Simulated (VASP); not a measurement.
Input of a VASP 6.6.1 run:

The input INCAR:

```
PREC = Accurate
ENCUT = 520
EDIFF = 1E-6
ISMEAR = -1
SIGMA = 0.15
LREAL = False
LASPH = True
NELM = 80
ALGO = Normal
ISIF = 2
LWAVE = False
LCHARG = False
GGA = PE
NBANDS = 16
```

The input KPOINTS:

```
Automatic mesh
0
Gamma
  12 12 12
```

File POSCAR:

```
InSb
1.0
    0.0000000000      3.2900996399      3.2900996399
    3.2900996399      0.0000000000      3.2900996399
    3.2900996399      3.2900996399      0.0000000000
In Sb
1 1
Direct
    0.0000000000      0.0000000000      0.0000000000
    0.7500000000      0.7500000000      0.7500000000
```

Potentials or basis: VASP PAW PBE potentials, release 64 (In_d, Sb).

Run with:

```console
$ cat potpaw_PBE.64/In_d/POTCAR potpaw_PBE.64/Sb/POTCAR > POTCAR
$ mpirun -np 1 vasp_std > vasp.out
```

Predict the pressure.

1.0 GPa.

What does it give for the band gap on the k mesh?

Zero (filled and empty bands touch).

Caveat: semilocal functionals underestimate gaps, and a narrow one can read as zero; spin-orbit coupling is left out, which moves the levels of the heavy elements.

A run of the PBE single point behind this (2 atoms in its input) took 45 s on one MPI rank of AMD EPYC 9R45 (Zen 5). The host was shared with other jobs.
